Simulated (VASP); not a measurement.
# Li2Y (I4/mmm) in VASP: a series of runs

Runs on Li2Y. Level: PBE. Tasks: relaxation of cell and atoms, single point.

All numbers are computed with VASP 6.6.1; they aren't measurements. Logs are shortened: lines on timing, memory, paths and dates and some standing lists are left out, and cuts for length are marked.

## (1) The cell of the first run

It takes space group I4/mmm (No. 139, tetragonal). The conventional cell has a = 4.030 Å, b = 4.030 Å, c = 6.609 Å, α = 90.00°, β = 90.00°, γ = 90.00°. Li (site symmetry 4mm) has 1 Li at 1.23 Å within 1.6 Å. Within 3.5 Å of Y (site symmetry 4/mmm) lie 10 Li at 2.69 to 2.91 Å.

## (2) Relaxation of cell and atoms, PBE

The input, INCAR:

```
PREC = Accurate ; ENCUT = 600
EDIFF = 1E-7 ; ISMEAR = 0
SIGMA = 0.1 ; LREAL = F
LASPH = T ; NELM = 60
ALGO = Normal ; ISIF = 3
LWAVE = F ; LCHARG = F
GGA = PE ; IBRION = 2
NSW = 90 ; EDIFFG = -0.04
```

The input, KPOINTS:

```
regular mesh
0
Gamma
  6 6 6
```

The input, POSCAR:

```
Li2Y
1.0
   -2.0148420289      2.0148420289      3.3045481091
    2.0148420289     -2.0148420289      3.3045481091
    2.0148420289      2.0148420289     -3.3045481091
Li Y
2 1
Direct
    0.5930000000      0.5930000000      0.0000000000
    0.4070000000      0.4070000000      0.0000000000
    0.0000000000      0.0000000000      0.0000000000
```

Potentials or basis: VASP PAW PBE potentials, release 64 (Li_sv, Y_sv).

Run with:

```bash
$ cat potpaw_PBE.64/Li_sv/POTCAR potpaw_PBE.64/Y_sv/POTCAR > POTCAR
$ mpirun -np 1 vasp_std > vasp.out
```

OUTCAR:

```text
PREC = Accurate
   ENCUT = 600
   EDIFF = 1E-7
   ISMEAR = 0
   LREAL = F
   LASPH = T
   NELM = 60
   ISIF = 3
   GGA = PE
   IBRION = 2
   NSW = 90
   EDIFFG = -0.04

 ion  position               nearest neighbor table
   1  0.593  0.593  0.000-   2 1.23   3 2.69   3 2.91   3 2.91   3 2.91   3 2.91
   2  0.407  0.407  0.000-   1 1.23   3 2.69   3 2.91   3 2.91   3 2.91   3 2.91
   3  0.000  0.000  0.000-   1 2.69   2 2.69   1 2.91   2 2.91   1 2.91   1 2.91   1 2.91   2 2.91
                             2 2.91   2 2.91

 -----------------------------------------------------------------------------
|                                                                             |
|           W    W    AA    RRRRR   N    N  II  N    N   GGGG   !!!           |
|           W    W   A  A   R    R  NN   N  II  NN   N  G    G  !!!           |
|           W    W  A    A  R    R  N N  N  II  N N  N  G       !!!           |
|           W WW W  AAAAAA  RRRRR   N  N N  II  N  N N  G  GGG   !            |
|           WW  WW  A    A  R   R   N   NN  II  N   NN  G    G                |
|           W    W  A    A  R    R  N    N  II  N    N   GGGG   !!!           |
|                                                                             |
|     The distance between some ions is very small. Please check the          |
|     nearest-neighbor list in the OUTCAR file.                               |
|     I HOPE YOU KNOW WHAT YOU ARE DOING!                                     |
|                                                                             |
 -----------------------------------------------------------------------------

  LATTYP: Found a body centered tetragonal cell.
 ALAT       =     4.0296840578
 C/A-ratio  =     1.6401028278

  Lattice vectors:

 A1 = (  -2.0148420289,   2.0148420289,   3.3045481091)
 A2 = (   2.0148420289,  -2.0148420289,   3.3045481091)
 A3 = (   2.0148420289,   2.0148420289,  -3.3045481091)

Analysis of symmetry for initial positions (statically):
=====================================================================
 Subroutine PRICEL returns:
 Original cell was already a primitive cell.

 Routine SETGRP: Setting up the symmetry group for a
 body centered tetragonal supercell.

 Subroutine GETGRP returns: Found 16 space group operations
 (whereof 16 operations were pure point group operations)
 out of a pool of 16 trial point group operations.

The static configuration has the point symmetry D_4h.

Analysis of symmetry for dynamics (positions and initial velocities):
=====================================================================
 Subroutine PRICEL returns:
 Original cell was already a primitive cell.

 Routine SETGRP: Setting up the symmetry group for a
 body centered tetragonal supercell.

 Subroutine GETGRP returns: Found 16 space group operations
 (whereof 16 operations were pure point group operations)
 out of a pool of 16 trial point group operations.

The dynamic configuration has the point symmetry D_4h.

 Subroutine INISYM returns: Found 16 space group operations
 (whereof 16 operations are pure point group operations),
 and found     1 'primitive' translations

----------------------------------------------------------------------------------------

                                     Primitive cell

  volume of cell :      53.6604

  direct lattice vectors                    reciprocal lattice vectors
    -2.014842029  2.014842029  3.304548109     0.000000000  0.248158413  0.151306618
     2.014842029 -2.014842029  3.304548109     0.248158413  0.000000000  0.151306618
     2.014842029  2.014842029 -3.304548109     0.248158413  0.248158413  0.000000000

  length of vectors
     4.363394895  4.363394895  4.363394895     0.290648053  0.290648053  0.350948993

  position of ions in fractional coordinates (direct lattice)
     0.593000000  0.593000000  0.000000000
     0.407000000  0.407000000  0.000000000
     0.000000000  0.000000000  0.000000000

  ion indices of the primitive-cell ions
   primitive index   ion index
                 1           1
                 2           2
                 3           3

----------------------------------------------------------------------------------------

 KPOINTS: regular mesh

Automatic generation of k-mesh.
 Grid dimensions read from file:
 generate k-points for:    6    6    6

 Generating k-lattice:

  Cartesian coordinates                     Fractional coordinates (reciprocal lattice)
     0.000000000  0.041359735  0.025217770     0.166666667  0.000000000  0.000000000
     0.041359735  0.000000000  0.025217770     0.000000000  0.166666667  0.000000000
     0.041359735  0.041359735  0.000000000     0.000000000  0.000000000  0.166666667

  Length of vectors
     0.048441342  0.048441342  0.058491499

  Shift w.r.t. Gamma in fractional coordinates (k-lattice)
     0.000000000  0.000000000  0.000000000

 Subroutine IBZKPT returns following result:
 ===========================================

 Found     30 irreducible k-points:

 Following reciprocal coordinates:
            Coordinates               Weight
  0.000000  0.000000  0.000000      1.000000
  0.166667  0.000000 -0.000000      8.000000
  0.333333  0.000000 -0.000000      8.000000
  0.500000  0.000000 -0.000000      4.000000
  0.166667  0.166667  0.000000      8.000000
  0.333333  0.166667  0.000000     16.000000
[... 16 lines left out ...]
 -0.333333 -0.333333  0.166667      8.000000
 -0.166667 -0.333333  0.166667      8.000000
 [... further k-points ...]
   k-points           NKPTS =     30   k-points in BZ     NKDIM =     30   number of bands    NBANDS=     12
   number of dos      NEDOS =    301   number of ions     NIONS =      3
   total plane-waves  NPLWV =  46656
   dimension x,y,z NGX =    36 NGY =   36 NGZ =   36
   dimension x,y,z NGXF=    72 NGYF=   72 NGZF=   72
   ions per type =               2   1
   NGX,Y,Z   is equivalent  to a cutoff of  13.72, 13.72, 13.72 a.u.
   NGXF,Y,Z  is equivalent  to a cutoff of  27.43, 27.43, 27.43 a.u.
 SYSTEM =  unknown system
   PREC   = accura    normal or accurate (medium, high low for compatibility)
   ISTART =      0    job   : 0-new  1-cont  2-samecut
   ICHARG =      2    charge: 1-file 2-atom 10-const
   ISPIN  =      1    spin polarized calculation?
   LNONCOLLINEAR =      F non collinear calculations
   LSORBIT =      F    spin-orbit coupling
   LASPH  =      T    aspherical Exc in radial PAW
   ENCUT  =  600.0 eV  44.10 Ry    6.64 a.u.   8.71  8.71  8.71*2*pi/ulx,y,z
   NELM   =     60;   NELMIN=  2; NELMDL= -5     # of ELM steps
   EDIFF  = 0.1E-06   stopping-criterion for ELM
   LREAL  =      F    real-space projection
   EDIFFG = -.4E-01   stopping-criterion for IOM
   NSW    =     90    number of steps for IOM
   IBRION =      2    ionic relax: 0-MD 1-quasi-New 2-CG
   NFREE  =      1    steps in history (QN), initial steepest desc. (CG)
   ISIF   =      3    stress and relaxation
   ISYM   =      2    0-nonsym 1-usesym 2-fastsym
   POTIM  = 0.5000    time-step for ionic-motion
   TEBEG  =    0.0;   TEEND  =   0.0 temperature during run
   PSTRESS=    0.0 pullay stress
   NELECT =      17.0000    total number of electrons
   NUPDOWN=      -1.0000    fix difference up-down
   EMIN   =  10.00;   EMAX   =-10.00  energy-range for DOS
   EFERMI =   0.00;   METHOD = LEGACY
   ISMEAR =     0;   SIGMA  =   0.10  broadening in eV -4-tet -1-fermi 0-gaus
   EFERMI_NEDOS =   21; number of points for ismear=-14 and -15
   IALGO  =     38    algorithm
   IMIX   =      4    mixing-type and parameters
     AMIX     =   0.40;   BMIX     =  1.00
     AMIX_MAG =   1.60;   BMIX_MAG =  1.00
  volume/ion in A,a.u.               =      17.89       120.71
  Fermi-wavevector in a.u.,A,eV,Ry     =   1.116023  2.108978 16.946154  1.245507
  Thomas-Fermi vector in A             =   2.252633
   LORBIT       =      0    0 simple, 1 ext, 2 COOP (PROOUT), +10 PAW based schemes
   GGA     = PE    functional components
   LHFCALC =     F    Hartree Fock is set to
   AEXX    =    0.0000 exact exchange contribution
   IVDW    =     0    specifies the selected vdW correction
   LEPSILON=     F    determine dielectric tensor
   LRPA    =     F    only Hartree local field effects (RPA)
 conjugate gradient relaxation of ions
 non-spin polarized calculation
 Gauss-broadening in eV      SIGMA  =   0.10
  energy-cutoff  :      600.00
  volume of cell :       53.66
 maximum number of plane-waves:      1809
   NGX = 17   NGY = 17   NGZ = 17

--------------------------------------- Ionic step        1  -------------------------------------------

 number of electron      17.0000002 magnetization

 Free energy of the ion-electron system (eV)
  ---------------------------------------------------
  ext. energy  EPLUGINS =         0.00000000
  ---------------------------------------------------
  free energy    TOTEN  =        -5.32099223 eV

  energy without entropy =       -5.29920739  energy(sigma->0) =       -5.31009981

 E-fermi :   2.9364     XC(G=0):  -9.1935

 val. band max:        2.9138024337   @ k =   0.1667   0.1667   0.0000
 cond. band min:       2.9664084527   @ k =  -0.1667   0.5000   0.1667
 fundamental gap:      0.0526060190
 Fermi energy:         2.9364343235

 k-point     1 :       0.0000    0.0000    0.0000
  band No.  band energies     occupation
      1     -47.1219      2.00000
      2     -44.0724      2.00000
      3     -39.5764      2.00000
      4     -19.6817      2.00000
      5     -19.4845      2.00000
      6     -19.4845      2.00000
      7      -1.3637      2.00000
      8       3.7086      0.00000
      9       3.9613      0.00000
     10       4.2889      0.00000
     11       4.2889      0.00000
     12       5.7052      0.00000
[... 331 lines left out ...]
 k-point    24 :      -0.1667   -0.3333    0.1667
  band No.  band energies     occupation
      1     -47.1203      2.00000
      2     -44.0735      2.00000
      3     -39.5731      2.00000
      4     -19.7264      2.00000
      5     -19.5213      2.00000
      6     -19.4950      2.00000
      7      -0.2808      2.00000
      8       2.8931      1.46009
      9       3.1496      0.00258
     10       3.8736      0.00000
     11       4.9216      0.00000
     12       5.8682      0.00000

 [... further k-points ...]

------------------------ aborting loop because EDIFF is reached ----------------------------------------

  FORCE on cell =-STRESS in cart. coord.  units (eV):
  Direction    XX          YY          ZZ          XY          YZ          ZX
  --------------------------------------------------------------------------------------
  -------------------------------------------------------------------------------------
  Total        3.0746615      3.0746615     12.3728986      0.0000000      0.0000000      0.0000000
  in kB       91.8023550     91.8023550    369.4264287      0.0000000      0.0000000      0.0000000
  external PRESSURE =     184.3437129 kB  Pullay stress =       0.0000000 kB
[... 92 lines left out ...]
  FREE ENERGIE OF THE ION-ELECTRON SYSTEM (eV)
  ---------------------------------------------------
  free  energy   TOTEN  =        -9.0774136538 eV

  energy  without entropy=       -9.0648599861  energy(sigma->0) =       -9.07113682

[... ionic steps 4 to 10 ...]

--------------------------------------- Ionic step       11  -------------------------------------------

 number of electron      17.0000000 magnetization

------------------------ aborting loop because EDIFF is reached ----------------------------------------
[... 69 lines left out ...]
--------------------------------------- Ionic step       13  -------------------------------------------

 number of electron      16.9999998 magnetization

 Free energy of the ion-electron system (eV)
  ---------------------------------------------------
  ext. energy  EPLUGINS =         0.00000000
  ---------------------------------------------------
  free energy    TOTEN  =        -9.54141926 eV

  energy without entropy =       -9.52672122  energy(sigma->0) =       -9.53407024

 E-fermi :   1.9469     XC(G=0):  -8.4485

 val. band max:        1.9363239100   @ k =   0.3333   0.1667   0.0000
 cond. band min:       1.9846756590   @ k =   0.5000   0.1667   0.0000
 fundamental gap:      0.0483517490
 Fermi energy:         1.9469218373

 k-point     1 :       0.0000    0.0000    0.0000
  band No.  band energies     occupation
      1     -43.8392      2.00000
      2     -43.8213      2.00000
      3     -41.2449      2.00000
      4     -21.2725      2.00000
      5     -21.1069      2.00000
      6     -21.1069      2.00000
      7      -2.1295      2.00000
      8       1.2397      2.00000
      9       2.2642      0.00001
     10       3.6165      0.00000
     11       3.6165      0.00000
     12       5.3720      0.00000
[... 331 lines left out ...]
 k-point    24 :      -0.1667   -0.3333    0.1667
  band No.  band energies     occupation
      1     -43.8356      2.00000
      2     -43.8234      2.00000
      3     -41.2431      2.00000
      4     -21.2724      2.00000
      5     -21.1462      2.00000
      6     -21.1040      2.00000
      7      -1.4277      2.00000
      8       1.1210      2.00000
      9       2.1644      0.00210
     10       3.5292      0.00000
     11       3.9438      0.00000
     12       4.0654      0.00000

 [... further k-points ...]

------------------------ aborting loop because EDIFF is reached ----------------------------------------

  FORCE on cell =-STRESS in cart. coord.  units (eV):
  Direction    XX          YY          ZZ          XY          YZ          ZX
  --------------------------------------------------------------------------------------
  -------------------------------------------------------------------------------------
  Total       -0.0660282     -0.0660282     -0.0047229      0.0000000      0.0000000      0.0000000
  in kB       -1.5755690     -1.5755690     -0.1126974      0.0000000      0.0000000      0.0000000
  external PRESSURE =      -1.0879451 kB  Pullay stress =       0.0000000 kB
[... 18 lines left out ...]
  FREE ENERGIE OF THE ION-ELECTRON SYSTEM (eV)
  ---------------------------------------------------
  free  energy   TOTEN  =        -9.5414192643 eV

  energy  without entropy=       -9.5267212228  energy(sigma->0) =       -9.53407024

 reached required accuracy - stopping structural energy minimisation
```

Wall time 2 min (1 thread of Intel Xeon 6975P-C (Granite Rapids), shared host); peak memory 0.23 GiB.

What came out:

```
Free energy                           : -9.5414 eV
Relaxed volume                        : 22.38 Å³/atom
Relaxed cell                          : a = 5.315 Å, b = 5.315 Å, c = 5.315 Å, α = 137.74°, β = 137.74°, γ = 61.29°
Space group after relaxing (to 0.1 Å) : I4/mmm (No. 139)
Energy gained by relaxing             : 1406.8 meV/atom
Ionic steps                           : 13
Pressure after relaxing               : -0.1 GPa
Largest force after relaxing          : 0.006 eV/Å
Band gap on the k mesh                : zero (an odd number of electrons rules out a gap without spin polarisation)
```

Forces on the atoms (eV/Å):
```
Li   0.000  0.000  0.006
Li   0.000  0.000 -0.006
Y    0.000  0.000  0.000
```

The path:
```csv
step,energy change (eV),largest force (eV/Å),pressure (GPa),volume (Å³)
1,0.0000,7.9656,18.43,53.66
2,-3.6886,0.2476,0.73,70.86
3,-3.7564,0.0059,-0.31,72.98
4,-3.7859,0.4226,-1.96,77.32
5,-4.0953,0.0567,-2.15,74.54
6,-4.1761,0.1715,-1.91,72.26
7,-4.1786,0.2014,-1.84,71.92
8,-4.2088,0.1961,-0.35,68.21
9,-4.2108,0.1951,0.24,66.98
10,-4.2153,0.1283,0.18,66.98
11,-4.2190,0.0115,0.07,66.99
12,-4.2190,0.0004,0.06,66.99
13,-4.2204,0.0058,-0.11,67.14
```

Final structure:
```
Li Y
1.0
    -1.91591    1.91591    4.57289
     1.91591   -1.91591    4.57289
     1.91591    1.91591   -4.57289
Li Y
2 1
Direct
  0.67447 0.67447 0.00000
  0.32553 0.32553 0.00000
  0.00000 0.00000 0.00000
```

Caveat: the cutoff is under 1.25 times the usual one of these potentials, so pressure, stress and relaxed cells hold a basis-set (Pulay) error; the volume moved by over 15 % at a fixed basis, so the end points are rough.

## (3) Single point, PBE

This run uses another cell than the first one, of 23.69 Å³/atom.

The input, INCAR:

```
  ALGO = Fast
  EDIFF = 1E-6
  ENCUT = 520
  GGA = PE
  ISIF = 2
  ISMEAR = 0
  LASPH = True
  LCHARG = False
  LREAL = False
  LWAVE = False
  NBANDS = 16
  NELM = 80
  PREC = Accurate
  SIGMA = 0.1
```

The input, KPOINTS:

```
k-points
0
Gamma
  18 18 18
```

The input, POSCAR:

```
Li2Y
1.0
   -1.8127387937      1.8127387937      5.4073723827
    1.8127387937     -1.8127387937      5.4073723827
    1.8127387937      1.8127387937     -5.4073723827
Li Y
2 1
Direct
    0.6902743214      0.6902743214      0.0000000000
    0.3097256786      0.3097256786      0.0000000000
    0.0000000000      0.0000000000      0.0000000000
```

Potentials or basis: VASP PAW PBE potentials, release 64 (Li_sv, Y_sv).

Run with:

```bash
$ cat potpaw_PBE.64/Li_sv/POTCAR potpaw_PBE.64/Y_sv/POTCAR > POTCAR
$ mpirun -np 1 vasp_std > vasp.out
```

Wall time 45 min (1 thread of Intel Xeon 6975P-C (Granite Rapids), shared host); peak memory 0.84 GiB.

The run converged. Its results:

* Free energy: -9.9053 eV
* Largest force: 0.005 eV/Å
* Band gap on the k mesh: zero (an odd number of electrons rules out a gap without spin polarisation)

Forces in eV/Å, atoms in the order of the input:
```
Li   0.000  0.000  0.005
Li   0.000  0.000 -0.005
Y    0.000  0.000  0.000
```

Levels at points of the mesh, in eV from the Fermi level:
| k point | band 5 | band 6 | band 7 | band 8 | band 9 | band 10 | band 11 | band 12 |
| --- | --- | --- | --- | --- | --- | --- | --- | --- |
| (0.00, 0.00, 0.00) | -23.13 | -23.13 | -4.19 | -1.06 | 0.02 | 0.63 | 2.28 | 2.28 |
| (0.50, 0.00, 0.00) | -23.29 | -23.11 | -1.96 | -0.77 | -0.48 | 0.57 | 0.69 | 2.13 |
| (0.50, 0.50, 0.00) | -23.36 | -23.26 | -1.19 | -0.75 | 0.35 | 0.55 | 1.02 | 2.69 |
| (0.50, 0.50, 0.50) | -23.13 | -23.13 | -3.49 | -2.32 | -0.04 | 0.88 | 2.75 | 2.75 |

Caveat: the cutoff is under 1.25 times the usual one of these potentials, so pressure, stress and relaxed cells hold a basis-set (Pulay) error.

The gap in the log of VASP goes by the Fermi energy; the results here count the filled bands.